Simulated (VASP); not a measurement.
# TeWO in VASP: a series of runs

TeWO is run at these levels: PBE, r2SCAN; tasks: single point.

Program: VASP 6.6.1. These are calculated values, not measurements. Logs are shortened: lines on timing, memory, paths and dates and some standing lists are left out, and cuts for length are marked.

### Step 1. The cell of the first run

The cell holds a slab with vacuum, 3 atoms: a = 3.173 Å, b = 3.173 Å, c = 30.645 Å, α = 90.00°, β = 90.00°, γ = 120.00°.

### Step 2. Single point, PBE

Contents of INCAR:

```
SYSTEM = TeWO
PREC = Accurate
ENCUT = 520
EDIFF = 1E-7
ISMEAR = 0
SIGMA = 0.01
LREAL = .False.
LASPH = .True.
NELM = 80
ALGO = Normal
ISIF = 2
LWAVE = .False.
LCHARG = .False.
LDIPOL = .True.
IDIPOL = 3
DIPOL = 0.5 0.5 0.294
GGA = PE
NBANDS = 20
```

Contents of KPOINTS:

```
regular mesh
0
Gamma
  12 12 1
  0 0 0
```

Contents of POSCAR:

```
TeWO
1.0
    3.1729582905      0.0000000000      0.0000000000
   -1.5864791453      2.7478624847      0.0000000000
    0.0000000000      0.0000000000     30.6454919224
W O Te
1 1 1
Direct
    0.3333333333      0.6666666667      0.3033886497
    0.6666666667      0.3333333333      0.3381098447
    0.6666666667      0.3333333333      0.2395446316
```

Potentials or basis: VASP PAW PBE potentials, release 64 (W_sv, O, Te).

Started as:

```sh
cat potpaw_PBE.64/W_sv/POTCAR potpaw_PBE.64/O/POTCAR potpaw_PBE.64/Te/POTCAR > POTCAR
mpirun -np 1 vasp_std > vasp.out
```

OUTCAR:

```text
SYSTEM = TeWO
   PREC = Accurate
   ENCUT = 520
   EDIFF = 1E-7
   ISMEAR = 0
   LREAL = .False.
   LASPH = .True.
   NELM = 80
   ISIF = 2
   GGA = PE

 ion  position               nearest neighbor table
   1  0.333  0.667  0.303-   2 2.12   2 2.12   2 2.12   3 2.68   3 2.68   3 2.68
   2  0.667  0.333  0.338-   1 2.12   1 2.12   1 2.12
   3  0.667  0.333  0.240-   1 2.68   1 2.68   1 2.68

  LATTYP: Found a hexagonal cell.
 ALAT       =     3.1729582905
 C/A-ratio  =     9.6583343103

  Lattice vectors:

 A1 = (   3.1729582905,   0.0000000000,   0.0000000000)
 A2 = (  -1.5864791453,   2.7478624847,   0.0000000000)
 A3 = (   0.0000000000,   0.0000000000,  30.6454919224)

Analysis of symmetry for initial positions (statically):
=====================================================================
 Subroutine PRICEL returns:
 Original cell was already a primitive cell.

 Routine SETGRP: Setting up the symmetry group for a
 hexagonal supercell.

 Subroutine GETGRP returns: Found  6 space group operations
 (whereof  6 operations were pure point group operations)
 out of a pool of 24 trial point group operations.

The static configuration has the point symmetry C_3v.

Analysis of symmetry for dynamics (positions and initial velocities):
=====================================================================
 Subroutine PRICEL returns:
 Original cell was already a primitive cell.

 Routine SETGRP: Setting up the symmetry group for a
 hexagonal supercell.

 Subroutine GETGRP returns: Found  6 space group operations
 (whereof  6 operations were pure point group operations)
 out of a pool of 24 trial point group operations.

The dynamic configuration has the point symmetry C_3v.

 Subroutine INISYM returns: Found  6 space group operations
 (whereof  6 operations are pure point group operations),
 and found     1 'primitive' translations

----------------------------------------------------------------------------------------

                                     Primitive cell

  volume of cell :     267.1935

  direct lattice vectors                    reciprocal lattice vectors
     3.172958291  0.000000000  0.000000000     0.315163298  0.181959615  0.000000000
    -1.586479145  2.747862485  0.000000000     0.000000000  0.363919230  0.000000000
     0.000000000  0.000000000 30.645491922     0.000000000  0.000000000  0.032631227

[... 81 lines left out ...]
   EDIFFG = 0.1E-05   stopping-criterion for IOM
   NSW    =      0    number of steps for IOM
   IBRION =     -1    ionic relax: 0-MD 1-quasi-New 2-CG
   NFREE  =      0    steps in history (QN), initial steepest desc. (CG)
   ISIF   =      2    stress and relaxation
   ISYM   =      2    0-nonsym 1-usesym 2-fastsym
   POTIM  = 0.5000    time-step for ionic-motion
   TEBEG  =    0.0;   TEEND  =   0.0 temperature during run
   PSTRESS=    0.0 pullay stress
   NELECT =      26.0000    total number of electrons
   NUPDOWN=      -1.0000    fix difference up-down
   EMIN   =  10.00;   EMAX   =-10.00  energy-range for DOS
   EFERMI =   0.00;   METHOD = LEGACY
   ISMEAR =     0;   SIGMA  =   0.01  broadening in eV -4-tet -1-fermi 0-gaus
   EFERMI_NEDOS =   21; number of points for ismear=-14 and -15
   IALGO  =     38    algorithm
   IMIX   =      4    mixing-type and parameters
     AMIX     =   0.40;   BMIX     =  1.00
     AMIX_MAG =   1.60;   BMIX_MAG =  1.00
  volume/ion in A,a.u.               =      89.06       601.04
  Fermi-wavevector in a.u.,A,eV,Ry     =   0.752992  1.422949  7.714471  0.566998
  Thomas-Fermi vector in A             =   1.850330
   LORBIT       =      0    0 simple, 1 ext, 2 COOP (PROOUT), +10 PAW based schemes
   GGA     = PE    functional components
   LHFCALC =     F    Hartree Fock is set to
   AEXX    =    0.0000 exact exchange contribution
   IVDW    =     0    specifies the selected vdW correction
   LEPSILON=     F    determine dielectric tensor
   LRPA    =     F    only Hartree local field effects (RPA)
 non-spin polarized calculation
 Gauss-broadening in eV      SIGMA  =   0.01
  energy-cutoff  :      520.00
  volume of cell :      267.19
 maximum number of plane-waves:      7230
 NGX is ok and might be reduce to    24
   NGX = 11   NGY = 11   NGZ =113

 number of electron      25.9999997 magnetization

 dipolmoment           0.000000      0.000000      0.118827 electrons x Angstroem

 Free energy of the ion-electron system (eV)
  ---------------------------------------------------
  ext. energy  EPLUGINS =         0.00000000
  ---------------------------------------------------
  free energy    TOTEN  =       -22.86169088 eV

  energy without entropy =      -22.86169088  energy(sigma->0) =      -22.86169088

 E-fermi :  -1.9613     XC(G=0):  -2.5154

 val. band max:       -2.0120108712   @ k =   0.0000   0.0000   0.0000
 cond. band min:      -1.2780436650   @ k =   0.4167   0.0000   0.0000
 fundamental gap:      0.7339672062
 Fermi energy:        -1.9612514735

 k-point     1 :       0.0000    0.0000    0.0000
  band No.  band energies     occupation
      1     -77.0682      2.00000
      2     -41.3890      2.00000
      3     -41.0646      2.00000
      4     -41.0646      2.00000
      5     -21.4446      2.00000
      6     -16.7953      2.00000
[... 426 lines left out ...]
     19       5.2317      0.00000
     20       6.9284      0.00000

------------------------ aborting loop because EDIFF is reached ----------------------------------------

 vacuum level on the upper side and lower side of the slab       (xc-potential included)         1.205        -1.222

  FORCE on cell =-STRESS in cart. coord.  units (eV):
  Direction    XX          YY          ZZ          XY          YZ          ZX
  --------------------------------------------------------------------------------------
  -------------------------------------------------------------------------------------
  Total        1.0810355      1.0810355      1.1439393     -0.0000000     -0.0000000      0.0000000
  in kB        6.4822324      6.4822324      6.8594236     -0.0000000     -0.0000000      0.0000000
  external PRESSURE =       6.6079628 kB  Pullay stress =       0.0000000 kB

 VOLUME and BASIS-vectors are now :
 -----------------------------------------------------------------------------
  energy-cutoff  :      520.00
  volume of cell :      267.19
      direct lattice vectors                 reciprocal lattice vectors
     3.172958291  0.000000000  0.000000000     0.315163298  0.181959615  0.000000000
    -1.586479145  2.747862485  0.000000000     0.000000000  0.363919230  0.000000000
     0.000000000  0.000000000 30.645491922     0.000000000  0.000000000  0.032631227

 POSITION                                       TOTAL-FORCE (eV/Angst)
 -----------------------------------------------------------------------------------
     -0.00000      1.83191      9.29749         0.000000     -0.000000      0.045412
      1.58648      0.91595     10.36154        -0.000000     -0.000000      0.359207
      1.58648      0.91595      7.34096        -0.000000      0.000000     -0.404619
 -----------------------------------------------------------------------------------
    total drift:                               -0.000000     -0.000000     -0.000848

  FREE ENERGIE OF THE ION-ELECTRON SYSTEM (eV)
  ---------------------------------------------------
  free  energy   TOTEN  =       -22.8616908761 eV

  energy  without entropy=      -22.8616908761  energy(sigma->0) =      -22.86169088

 vacuum level on the upper side and lower side of the slab         3.796         1.316
```

OSZICAR:

```text
N       E                     dE             d eps       ncg     rms          rms(c)
DAV:   1     0.193190057574E+03    0.19319E+03   -0.12971E+04   920   0.984E+02
DAV:   2    -0.327037646126E+01   -0.19646E+03   -0.18978E+03  1012   0.229E+02
DAV:   3    -0.252097727769E+02   -0.21939E+02   -0.21734E+02  1032   0.775E+01
[... 20 lines left out ...]
DAV:  24    -0.228616900412E+02   -0.12636E-05   -0.38641E-08   664   0.514E-04    0.333E-04
DAV:  25    -0.228616904408E+02   -0.39957E-06   -0.98454E-09   728   0.286E-04    0.269E-04
DAV:  26    -0.228616906995E+02   -0.25872E-06   -0.46819E-09   632   0.283E-04    0.575E-05
DAV:  27    -0.228616908209E+02   -0.12134E-06   -0.11716E-09   664   0.105E-04    0.594E-05
DAV:  28    -0.228616908761E+02   -0.55205E-07   -0.27106E-10   604   0.743E-05
   1 F= -.22861691E+02 E0= -.22861691E+02  d E =-.253159E-15
```

stdout:

```text
POSCAR found type information on POSCAR W O Te
 POSCAR found :  3 types and       3 ions
 scaLAPACK will be used
 LDA part: xc-table for (Slater+PW92), standard interpolation
 POSCAR, INCAR and KPOINTS ok, starting setup
 FFT: planning ... GRIDC
 FFT: planning ... GRID_SOFT
 FFT: planning ... GRID
 WAVECAR not read
 entering main loop
```

Run time: 6.1 min. Hardware: 1 thread of Intel Xeon 8259CL, shared host; peak memory 0.43 GiB.

Results:

```
Free energy            : -22.8617 eV
Largest force          : 0.405 eV/Å
Band gap on the k mesh : 0.73 eV (least direct gap 1.69 eV)
```

Forces in eV/Å, atoms in the order of the input:
```
W    0.000  0.000  0.045
O    0.000  0.000  0.359
Te   0.000  0.000 -0.405
```

Caveat: spin-orbit coupling is left out, which moves the levels of the heavy elements.

### Step 3. Single point, r2SCAN

POSCAR is that of step 2.

Contents of INCAR.step1:

```
PREC = Accurate
ENCUT = 520
ISMEAR = 0
SIGMA = 0.01
LREAL = F
LASPH = T
NELM = 60
LDIPOL = T
IDIPOL = 3
DIPOL = 0.5 0.5 0.294
NBANDS = 20
GGA = PE
ALGO = Normal
EDIFF = 1E-4
LWAVE = T
LCHARG = F
```

Contents of INCAR.step2:

```
PREC = Accurate
ENCUT = 520
EDIFF = 1E-6
ISMEAR = 0
SIGMA = 0.01
LREAL = F
LASPH = T
NELM = 60
ALGO = Normal
ISIF = 2
LWAVE = F
LCHARG = T
LDIPOL = T
IDIPOL = 3
DIPOL = 0.5 0.5 0.294
METAGGA = R2SCAN
LMIXTAU = T
LELF = T
LVHAR = T
LVACPOTAV = T
NBANDS = 20
ISTART = 1
```

Contents of KPOINTS:

```
Automatic mesh
0
Gamma
  12 12 1
```

Potentials or basis: VASP PAW PBE potentials, release 64 (W_sv, O, Te).

Started as:

```sh
cat potpaw_PBE.64/W_sv/POTCAR potpaw_PBE.64/O/POTCAR potpaw_PBE.64/Te/POTCAR > POTCAR
cp INCAR.step1 INCAR
mpirun -np 1 vasp_std > vasp.out
cp INCAR.step2 INCAR
mpirun -np 1 vasp_std > vasp.out
```

OUTCAR:

```text
PREC = Accurate
   ENCUT = 520
   EDIFF = 1E-6
   ISMEAR = 0
   LREAL = F
   LASPH = T
   NELM = 60
   ISIF = 2
   METAGGA = R2SCAN
   ISTART = 1

 ion  position               nearest neighbor table
   1  0.333  0.667  0.303-   2 2.12   2 2.12   2 2.12   3 2.68   3 2.68   3 2.68
   2  0.667  0.333  0.338-   1 2.12   1 2.12   1 2.12
   3  0.667  0.333  0.240-   1 2.68   1 2.68   1 2.68

  LATTYP: Found a hexagonal cell.
 ALAT       =     3.1729582905
 C/A-ratio  =     9.6583343103

  Lattice vectors:

 A1 = (   3.1729582905,   0.0000000000,   0.0000000000)
 A2 = (  -1.5864791453,   2.7478624847,   0.0000000000)
 A3 = (   0.0000000000,   0.0000000000,  30.6454919224)

Analysis of symmetry for initial positions (statically):
=====================================================================
 Subroutine PRICEL returns:
 Original cell was already a primitive cell.

 Routine SETGRP: Setting up the symmetry group for a
 hexagonal supercell.
[... 161 lines left out ...]
  ---------------------------------------------------
  free energy    TOTEN  =       -84.55280775 eV

  energy without entropy =      -84.55280775  energy(sigma->0) =      -84.55280775

 E-fermi :  -2.0868     XC(G=0):  -2.5417

 val. band max:       -2.1601893413   @ k =   0.0000   0.0000   0.0000
 cond. band min:      -1.3039099539   @ k =   0.4167   0.0000   0.0000
 fundamental gap:      0.8562793874
 Fermi energy:        -2.0867542402

 k-point     1 :       0.0000    0.0000    0.0000
  band No.  band energies     occupation
      1     -79.2067      2.00000
      2     -42.8737      2.00000
      3     -42.5384      2.00000
      4     -42.5383      2.00000
      5     -22.7469      2.00000
      6     -17.5935      2.00000
[... 426 lines left out ...]
     19       5.5878      0.00000
     20       7.3963      0.00000

------------------------ aborting loop because EDIFF is reached ----------------------------------------

  FORCE on cell =-STRESS in cart. coord.  units (eV):
  Direction    XX          YY          ZZ          XY          YZ          ZX
  --------------------------------------------------------------------------------------
  -------------------------------------------------------------------------------------
  Total        0.2976380      0.2976380      0.1731410     -0.0000000      0.0000000      0.0000000
  in kB        1.7847318      1.7847318      1.0382081     -0.0000000      0.0000000      0.0000000
  external PRESSURE =       1.5358906 kB  Pullay stress =       0.0000000 kB

 VOLUME and BASIS-vectors are now :
 -----------------------------------------------------------------------------
  energy-cutoff  :      520.00
  volume of cell :      267.19
      direct lattice vectors                 reciprocal lattice vectors
     3.172958291  0.000000000  0.000000000     0.315163298  0.181959615  0.000000000
    -1.586479145  2.747862485  0.000000000     0.000000000  0.363919230  0.000000000
     0.000000000  0.000000000 30.645491922     0.000000000  0.000000000  0.032631227

 POSITION                                       TOTAL-FORCE (eV/Angst)
 -----------------------------------------------------------------------------------
     -0.00000      1.83191      9.29749         0.000000      0.000000     -0.097264
      1.58648      0.91595     10.36154        -0.000000     -0.000000      0.128480
      1.58648      0.91595      7.34096        -0.000000      0.000000     -0.031216
 -----------------------------------------------------------------------------------
    total drift:                                0.000000     -0.000000     -0.005399

  FREE ENERGIE OF THE ION-ELECTRON SYSTEM (eV)
  ---------------------------------------------------
  free  energy   TOTEN  =       -84.5528077494 eV

  energy  without entropy=      -84.5528077494  energy(sigma->0) =      -84.55280775

 vacuum level on the upper side and lower side of the slab         3.879         1.282
```

OUTCAR.step1:

```text
PREC = Accurate
   ENCUT = 520
   ISMEAR = 0
   LREAL = F
   LASPH = T
   NELM = 60
   GGA = PE
[... 658 lines left out ...]
      1.58648      0.91595     10.36154         0.000000     -0.000000      0.357056
      1.58648      0.91595      7.34096        -0.000000     -0.000000     -0.407938
 -----------------------------------------------------------------------------------
    total drift:                               -0.000000      0.000000      0.002021

  FREE ENERGIE OF THE ION-ELECTRON SYSTEM (eV)
  ---------------------------------------------------
  free  energy   TOTEN  =       -22.8614528679 eV

  energy  without entropy=      -22.8614528679  energy(sigma->0) =      -22.86145287

 vacuum level on the upper side and lower side of the slab         3.429         0.540
```

OSZICAR.step1:

```text
N       E                     dE             d eps       ncg     rms          rms(c)
DAV:   1     0.193190057574E+03    0.19319E+03   -0.12971E+04   920   0.984E+02
DAV:   2    -0.327037646126E+01   -0.19646E+03   -0.18978E+03  1012   0.229E+02
DAV:   3    -0.252097727769E+02   -0.21939E+02   -0.21734E+02  1032   0.775E+01
DAV:   4    -0.257407225391E+02   -0.53095E+00   -0.52827E+00  1132   0.127E+01
DAV:   5    -0.257487499550E+02   -0.80274E-02   -0.80254E-02  1092   0.141E+00    0.248E+01
DAV:   6    -0.232278963255E+02    0.25209E+01   -0.16666E+01   916   0.294E+01    0.932E+00
DAV:   7    -0.230146611802E+02    0.21324E+00   -0.44123E+00   908   0.136E+01    0.592E+00
DAV:   8    -0.228604003514E+02    0.15426E+00   -0.86433E-01   912   0.684E+00    0.569E-01
DAV:   9    -0.228625698484E+02   -0.21695E-02   -0.77541E-02   992   0.170E+00    0.510E-01
DAV:  10    -0.228614752447E+02    0.10946E-02   -0.62641E-03   908   0.494E-01    0.457E-01
DAV:  11    -0.228614528679E+02    0.22377E-04   -0.86807E-04   976   0.165E-01
   1 F= -.22861453E+02 E0= -.22861453E+02  d E =-.706228E-21
```

Wall time 16 min (1 thread of Intel Xeon 8259CL, shared host); peak memory 0.47 GiB.

Results:

```yaml
Free_energy: -84.5528 eV
Largest_force: 0.128 eV/Å
Band_gap_on_the_k_mesh: 0.86 eV (least direct gap 1.86 eV)
```

Forces on the atoms (eV/Å):
```
W    0.000  0.000 -0.097
O    0.000  0.000  0.128
Te   0.000  0.000 -0.031
```

Caveat: the PAW data sets were made with another functional, which shifts forces and pressure a little; spin-orbit coupling is left out, which moves the levels of the heavy elements.
